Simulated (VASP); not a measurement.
# Ti2N in VASP: single point with PBE

Aim: the single point of Ti2N with PBE.

Program: VASP 6.6.1. These are calculated values, not measurements. Logs are shortened: lines on timing, memory, paths and dates and some standing lists are left out, and cuts for length are marked.

### Step 1. The cell of the first run

The cell holds a slab with vacuum, 12 atoms: a = 6.266 Å, b = 6.266 Å, c = 21.123 Å, α = 90.00°, β = 90.00°, γ = 120.00°.

### Step 2. Single point, PBE

INCAR

```
SYSTEM = Ti2N
ALGO     = Normal         ! electronic algorithm
DIPOL    = 0.5 0.5 0.648
EDIFF    = 1E-6           ! SCF threshold, eV
ENCUT    = 520            ! plane-wave cutoff, eV
GGA      = PE             ! functional
GGA_COMPAT= .FALSE.      
IDIPOL   = 3            
ISIF     = 2              ! what is computed and relaxed
ISMEAR   = 1              ! smearing method
LASPH    = .TRUE.         ! aspherical terms in the spheres
LCHARG   = .FALSE.        ! write CHGCAR
LDIPOL   = .TRUE.       
LREAL    = .FALSE.        ! projectors in reciprocal space
LWAVE    = .FALSE.        ! write WAVECAR
NBANDS   = 70             ! bands
NELM     = 120            ! most SCF steps
NELMDL   = -8           
PREC     = Accurate       ! precision mode
SIGMA    = 0.1            ! smearing width, eV
```

KPOINTS

```
k-points
0
G
  6 6 1
  0 0 0
```

POSCAR

```
Ti2N
1.0
    0.0000000292      6.2656418409      0.0000000000
   -5.4262050198     -3.1328208952      0.0000000000
    0.0000000000      0.0000000000     21.1231552594
Ti N
8 4
Direct
    0.3333333333      0.6666666667      0.5939892638
    0.3318287508      0.1726831421      0.5969238681
    0.8408543913      0.6681712492      0.5969238681
    0.8273168579      0.1591456087      0.5969238681
    0.6669512476      0.8326215240      0.6982055497
    0.6666666667      0.3333333333      0.6984823392
    0.1673784760      0.8343297236      0.6982055497
    0.1656702764      0.3330487524      0.6982055497
    0.4956821552     -0.0017901807      0.6486711040
    0.5025276641      0.5043178448      0.6486711040
    0.0000000000      0.0000000000      0.6482213979
    0.0017901807      0.4974723359      0.6486711040
```

Potentials or basis: VASP PAW PBE potentials, release 64 (Ti_sv, N).

Started as:

```bash
$ cat potpaw_PBE.64/Ti_sv/POTCAR potpaw_PBE.64/N/POTCAR > POTCAR
$ mpirun -np 1 vasp_std > vasp.out
```

OUTCAR:

```text
SYSTEM = Ti2N
   EDIFF = 1E-6
   ENCUT = 520
   GGA = PE
   ISIF = 2
   ISMEAR = 1
   LASPH = .TRUE.
   LREAL = .FALSE.
   NELM = 120
   NELMDL = -8
   PREC = Accurate

 ion  position               nearest neighbor table
   1  0.333  0.667  0.594-   9 2.14  12 2.14  10 2.14   7 2.85   8 2.85   5 2.85
   2  0.332  0.173  0.597-  11 2.10  10 2.11   9 2.14   8 2.78   6 2.81   7 2.82
   3  0.841  0.668  0.597-  11 2.10  12 2.11  10 2.14   7 2.78   6 2.81   5 2.82
   4  0.827  0.159  0.597-  11 2.10   9 2.11  12 2.14   5 2.78   6 2.81   8 2.82
   5  0.667  0.833  0.698-  10 2.07  11 2.09   9 2.11   4 2.78   3 2.82   1 2.85
   6  0.667  0.333  0.698-  12 2.10   9 2.10  10 2.10   4 2.81   3 2.81   2 2.81
   7  0.167  0.834  0.698-   9 2.07  11 2.09  12 2.11   3 2.78   2 2.82   1 2.85
   8  0.166  0.333  0.698-  12 2.07  11 2.09  10 2.11   2 2.78   4 2.82   1 2.85
   9  0.496  0.998  0.649-   7 2.07   6 2.10   4 2.11   5 2.11   2 2.14   1 2.14
  10  0.503  0.504  0.649-   5 2.07   6 2.10   2 2.11   8 2.11   3 2.14   1 2.14
  11  0.000  0.000  0.648-   8 2.09   5 2.09   7 2.09   3 2.10   2 2.10   4 2.10
  12  0.002  0.497  0.649-   8 2.07   6 2.10   3 2.11   7 2.11   4 2.14   1 2.14

  LATTYP: Found a hexagonal cell.
 ALAT       =     6.2656418409
 C/A-ratio  =     3.3712675885

  Lattice vectors:

 A1 = (   0.0000000292,   6.2656418409,   0.0000000000)
 A2 = (  -5.4262050198,  -3.1328208952,   0.0000000000)
 A3 = (   0.0000000000,   0.0000000000,  21.1231552594)

Analysis of symmetry for initial positions (statically):
=====================================================================
 Subroutine PRICEL returns:
 Original cell was already a primitive cell.

 Routine SETGRP: Setting up the symmetry group for a
 hexagonal supercell.

 Subroutine GETGRP returns: Found  3 space group operations
 (whereof  3 operations were pure point group operations)
 out of a pool of 24 trial point group operations.

The static configuration has the point symmetry C_3 .

Analysis of symmetry for dynamics (positions and initial velocities):
=====================================================================
 Subroutine PRICEL returns:
 Original cell was already a primitive cell.

 Routine SETGRP: Setting up the symmetry group for a
 hexagonal supercell.

 Subroutine GETGRP returns: Found  3 space group operations
 (whereof  3 operations were pure point group operations)
 out of a pool of 24 trial point group operations.

The dynamic configuration has the point symmetry C_3 .

 Subroutine INISYM returns: Found  3 space group operations
 (whereof  3 operations are pure point group operations),
 and found     1 'primitive' translations

----------------------------------------------------------------------------------------

                                     Primitive cell

  volume of cell :     718.1589

  direct lattice vectors                    reciprocal lattice vectors
     0.000000029  6.265641841  0.000000000    -0.092145430  0.159600569  0.000000000
    -5.426205020 -3.132820895  0.000000000    -0.184290862  0.000000001  0.000000000
     0.000000000  0.000000000 21.123155259     0.000000000  0.000000000  0.047341412

  length of vectors
     6.265641841  6.265641841 21.123155259     0.184290862  0.184290862  0.047341412

  position of ions in fractional coordinates (direct lattice)
     0.333333333  0.666666667  0.593989264
     0.331828751  0.172683142  0.596923868
     0.840854391  0.668171249  0.596923868
     0.827316858  0.159145609  0.596923868
     0.666951248  0.832621524  0.698205550
     0.666666667  0.333333333  0.698482339
     0.167378476  0.834329724  0.698205550
     0.165670276  0.333048752  0.698205550
     0.495682155  0.998209819  0.648671104
     0.502527664  0.504317845  0.648671104
     0.000000000  0.000000000  0.648221398
     0.001790181  0.497472336  0.648671104

  ion indices of the primitive-cell ions
   primitive index   ion index
                 1           1
                 2           2
                 3           3
                 4           4
                 5           5
                 6           6
                 7           7
                 8           8
                 9           9
                10          10
                11          11
                12          12

----------------------------------------------------------------------------------------

 KPOINTS: k-points

Automatic generation of k-mesh.
 Grid dimensions read from file:
 generate k-points for:    6    6    1

 Generating k-lattice:

  Cartesian coordinates                     Fractional coordinates (reciprocal lattice)
    -0.015357572  0.026600095  0.000000000     0.166666667 -0.000000000  0.000000000
    -0.030715144  0.000000000  0.000000000     0.000000000  0.166666667  0.000000000
     0.000000000  0.000000000  0.047341412     0.000000000  0.000000000  1.000000000

  Length of vectors
     0.030715144  0.030715144  0.047341412

  Shift w.r.t. Gamma in fractional coordinates (k-lattice)
     0.000000000  0.000000000  0.000000000

 Subroutine IBZKPT returns following result:
 ===========================================

 Found      8 irreducible k-points:

 Following reciprocal coordinates:
            Coordinates               Weight
  0.000000  0.000000  0.000000      1.000000
  0.166667 -0.000000  0.000000      6.000000
  0.333333 -0.000000  0.000000      6.000000
  0.500000 -0.000000  0.000000      3.000000
  0.166667  0.166667  0.000000      6.000000
  0.333333  0.166667  0.000000      6.000000
 -0.333333  0.500000  0.000000      6.000000
  0.333333  0.333333  0.000000      2.000000
   k-points           NKPTS =      8   k-points in BZ     NKDIM =      8   number of bands    NBANDS=     70
   number of dos      NEDOS =    301   number of ions     NIONS =     12
   total plane-waves  NPLWV = 368640
   dimension x,y,z NGX =    48 NGY =   48 NGZ =  160
   dimension x,y,z NGXF=    96 NGYF=   96 NGZF=  320
   ions per type =               8   4
   NGX,Y,Z   is equivalent  to a cutoff of  12.74, 12.74, 12.59 a.u.
   NGXF,Y,Z  is equivalent  to a cutoff of  25.47, 25.47, 25.19 a.u.
 SYSTEM =  Ti2N
   PREC   = accura    normal or accurate (medium, high low for compatibility)
   ISTART =      0    job   : 0-new  1-cont  2-samecut
   ICHARG =      2    charge: 1-file 2-atom 10-const
   ISPIN  =      1    spin polarized calculation?
   LNONCOLLINEAR =      F non collinear calculations
   LSORBIT =      F    spin-orbit coupling
   LASPH  =      T    aspherical Exc in radial PAW
   ENCUT  =  520.0 eV  38.22 Ry    6.18 a.u.  11.65 11.65 39.28*2*pi/ulx,y,z
   NELM   =    120;   NELMIN=  2; NELMDL= -8     # of ELM steps
   EDIFF  = 0.1E-05   stopping-criterion for ELM
   LREAL  =      F    real-space projection
   EDIFFG = 0.1E-04   stopping-criterion for IOM
   NSW    =      0    number of steps for IOM
   IBRION =     -1    ionic relax: 0-MD 1-quasi-New 2-CG
   NFREE  =      0    steps in history (QN), initial steepest desc. (CG)
   ISIF   =      2    stress and relaxation
   ISYM   =      2    0-nonsym 1-usesym 2-fastsym
   POTIM  = 0.5000    time-step for ionic-motion
   TEBEG  =    0.0;   TEEND  =   0.0 temperature during run
   PSTRESS=    0.0 pullay stress
   NELECT =     116.0000    total number of electrons
   NUPDOWN=      -1.0000    fix difference up-down
   EMIN   =  10.00;   EMAX   =-10.00  energy-range for DOS
   EFERMI =   0.00;   METHOD = LEGACY
   ISMEAR =     1;   SIGMA  =   0.10  broadening in eV -4-tet -1-fermi 0-gaus
   EFERMI_NEDOS =   21; number of points for ismear=-14 and -15
   IALGO  =     38    algorithm
   IMIX   =      4    mixing-type and parameters
     AMIX     =   0.40;   BMIX     =  1.00
     AMIX_MAG =   1.60;   BMIX_MAG =  1.00
  volume/ion in A,a.u.               =      59.85       403.86
  Fermi-wavevector in a.u.,A,eV,Ry     =   0.891567  1.684817 10.815158  0.794892
  Thomas-Fermi vector in A             =   2.013404
   LORBIT       =      0    0 simple, 1 ext, 2 COOP (PROOUT), +10 PAW based schemes
   GGA     = PE    functional components
   LHFCALC =     F    Hartree Fock is set to
   AEXX    =    0.0000 exact exchange contribution
   IVDW    =     0    specifies the selected vdW correction
   LEPSILON=     F    determine dielectric tensor
   LRPA    =     F    only Hartree local field effects (RPA)
 non-spin polarized calculation
 Methfessel and Paxton  Order N= 1 SIGMA  =   0.10
  energy-cutoff  :      520.00
  volume of cell :      718.16
 maximum number of plane-waves:     19350
 NGX is ok and might be reduce to    48
   NGX = 23   NGY = 23   NGZ = 79

 dipolmoment           0.000000      0.000000     -0.019493 electrons x Angstroem

 number of electron     116.0000009 magnetization

 dipolmoment           0.000000      0.000000      0.004140 electrons x Angstroem

 Free energy of the ion-electron system (eV)
  ---------------------------------------------------
  ext. energy  EPLUGINS =         0.00000000
  ---------------------------------------------------
  free energy    TOTEN  =      -101.99922757 eV

  energy without entropy =     -101.98117252  energy(sigma->0) =     -101.99320922

 E-fermi :  -1.5794     XC(G=0):  -3.5620

 val. band max:       -1.5804868101   @ k =   0.5000  -0.0000   0.0000
 cond. band min:      -1.5693020880   @ k =   0.1667  -0.0000   0.0000
 fundamental gap:      0.0111847220
 Fermi energy:        -1.5793699374

 k-point     1 :       0.0000    0.0000    0.0000
  band No.  band energies     occupation
      1     -58.8456      2.00000
      2     -58.7981      2.00000
      3     -58.7506      2.00000
      4     -58.7506      2.00000
      5     -58.7453      2.00000
      6     -58.7225      2.00000
[... 62 lines left out ...]
     69       0.2296     -0.00000
     70       0.2674     -0.00000

 k-point     2 :       0.1667   -0.0000    0.0000
  band No.  band energies     occupation
      1     -58.8431      2.00000
      2     -58.7979      2.00000
      3     -58.7577      2.00000
      4     -58.7507      2.00000
      5     -58.7422      2.00000
      6     -58.7223      2.00000
[... 62 lines left out ...]
     69       0.0389     -0.00000
     70       0.0627     -0.00000

 k-point     3 :       0.3333   -0.0000    0.0000
  band No.  band energies     occupation
      1     -58.8375      2.00000
      2     -58.7971      2.00000
      3     -58.7683      2.00000
      4     -58.7508      2.00000
      5     -58.7402      2.00000
      6     -58.7214      2.00000
[... 354 lines left out ...]
     69      -0.1105     -0.00000
     70      -0.0670     -0.00000

 k-point     8 :       0.3333    0.3333    0.0000
  band No.  band energies     occupation
      1     -58.8330      2.00000
      2     -58.7912      2.00000
      3     -58.7823      2.00000
      4     -58.7509      2.00000
      5     -58.7371      2.00000
      6     -58.7205      2.00000
[... 62 lines left out ...]
     69      -0.0943     -0.00000
     70       0.0527     -0.00000

------------------------ aborting loop because EDIFF is reached ----------------------------------------

 vacuum level on the upper side and lower side of the slab       (xc-potential included)        -0.159        -0.181

  FORCE on cell =-STRESS in cart. coord.  units (eV):
  Direction    XX          YY          ZZ          XY          YZ          ZX
  --------------------------------------------------------------------------------------
  -------------------------------------------------------------------------------------
  Total      -15.6156561    -15.6156561     -0.1345313      0.0000003      0.0000000      0.0000000
  in kB      -34.8377634    -34.8377634     -0.3001327      0.0000006      0.0000000      0.0000000
  external PRESSURE =     -23.3252198 kB  Pullay stress =       0.0000000 kB

 VOLUME and BASIS-vectors are now :
 -----------------------------------------------------------------------------
  energy-cutoff  :      520.00
  volume of cell :      718.16
      direct lattice vectors                 reciprocal lattice vectors
     0.000000029  6.265641841  0.000000000    -0.092145430  0.159600569  0.000000000
    -5.426205020 -3.132820895  0.000000000    -0.184290862  0.000000001  0.000000000
     0.000000000  0.000000000 21.123155259     0.000000000  0.000000000  0.047341412

 POSITION                                       TOTAL-FORCE (eV/Angst)
 -----------------------------------------------------------------------------------
     -3.61747      0.00000     12.54693         0.000000      0.000000      0.528106
     -0.93701      1.53813     12.60892         0.200224      0.229742     -0.003401
     -3.62563      3.17523     12.60892         0.098850     -0.288270     -0.003401
     -0.86356      4.68510     12.60892        -0.299075      0.058528     -0.003401
     -4.51798      1.57042     14.74830         0.016212     -0.046121      0.130701
     -1.80873      3.13282     14.75415         0.000000      0.000000      0.145268
     -4.52724     -1.56507     14.74830         0.031836      0.037100      0.130701
     -1.80719     -0.00535     14.74830        -0.048048      0.009021      0.130701
     -5.41649     -0.02145     13.70198        -0.052191      0.135723     -0.313210
     -2.73653      1.56872     13.70198         0.143635     -0.022663     -0.313210
      0.00000      0.00000     13.69248         0.000000      0.000000     -0.115647
     -2.69939     -1.54728     13.70198        -0.091444     -0.113060     -0.313210
 -----------------------------------------------------------------------------------
    total drift:                                0.000001     -0.000000      0.000278

  FREE ENERGIE OF THE ION-ELECTRON SYSTEM (eV)
  ---------------------------------------------------
  free  energy   TOTEN  =      -101.9992275672 eV

  energy  without entropy=     -101.9811725222  energy(sigma->0) =     -101.99320922

 vacuum level on the upper side and lower side of the slab         2.998         2.975
```

Run time: 49 min. Hardware: 1 thread of Intel Xeon 8259CL, shared host; peak memory 0.87 GiB.

Results:

| Item | Value |
| --- | --- |
| Free energy | -101.9992 eV |
| Largest force | 0.528 eV/Å |
| Band gap on the k mesh | zero (bands 58 and 59 overlap by 0.26 eV) |

Forces on the atoms (eV/Å):
```
Ti   0.000  0.000  0.528
Ti   0.200  0.230 -0.003
Ti   0.099 -0.288 -0.003
Ti  -0.299  0.059 -0.003
Ti   0.016 -0.046  0.131
Ti   0.000  0.000  0.145
Ti   0.032  0.037  0.131
Ti  -0.048  0.009  0.131
N   -0.052  0.136 -0.313
N    0.144 -0.023 -0.313
N    0.000  0.000 -0.116
N   -0.091 -0.113 -0.313
```
